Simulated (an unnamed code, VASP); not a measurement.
Ti in VASP and in the unnamed code

Contents of INCAR:

```
ALGO = Fast ; EDIFF = 1E-7
ENCUT = 520 ; ISIF = 2
ISMEAR = 0 ; LASPH = T
LCHARG = F ; LREAL = F
LWAVE = F ; NBANDS = 12
NELM = 60 ; PREC = Accurate
SIGMA = 0.15
```

File KPOINTS:

```
k-points
0
Gamma
  22 22 22
```

POSCAR

```
Ti
1.0
    0.0000000000      1.8962508107      2.0485197508
    1.8962508107      0.0000000000      2.0485197508
    1.8962508107      1.8962508107      0.0000000000
Ti
1
Direct
    0.0000000000      0.0000000000      0.0000000000
```

Input for the unnamed code:

```yaml
crystal:
  lattice:
    - [0.0, 1.8962508107, 2.0485197508]
    - [1.8962508107, 0.0, 2.0485197508]
    - [1.8962508107, 1.8962508107, 0.0]
  atoms:
    - { symbol: Ti, position: [0.0, 0.0, 0.0] }
basis:
  ecutwfc: 520.0
kpoints:
  mp_grid: { grid: [22, 22, 22] }
hamiltonian:
  xc: lda
  pseudopotentials: { kind: paw, paw: { folder: soft_1 } }
scf:
  occupations: { method: gaussian, width: 0.15 }
output:
  forces: true
  stress: true
  eigenvalues: true
```

Alike in both runs: task single point; functional LDA; k mesh 22 × 22 × 22; occupations gaussian, width 0.15 eV; no spin polarisation.

|  | VASP | unnamed code |
| --- | --- | --- |
| version | VASP 6.6.1 | unnamed code |
| potentials or method | VASP PAW LDA potentials, release 64 (Ti_sv), cutoff 520 eV | scalar-relativistic, plane waves, PAW |
| valence electrons in the cell | 12 | 12 |

|  | VASP | unnamed code | unnamed code less VASP |
| --- | --- | --- | --- |
| gap on the k mesh at the Fermi level (eV) | none | none | - |
| pressure (GPa) | 11.3 | 11.7 | +0.32 |
| traceless stress, the component that is largest in VASP (GPa) | -1.25 | -1.21 | +0.045 |

LDA's correlation is that of Perdew and Zunger in VASP and of Perdew and Wang (1992) in the unnamed code. A gap of «none» marks a metal or a gap that the smearing closes.

Time and hardware:

- unnamed code: 3.1 s of wall time on 1 thread of an AMD EPYC 9R45 (Zen 5), started by `dft run input.yaml --threads 1 --pin off --max-ram 2048MiB --backend cpu --events-out ev --progress --plain --runs-dir out`.

Each run was timed once on a host shared with other jobs, which can slow it. A time includes anything else that the run computed. The unnamed code was a development build.
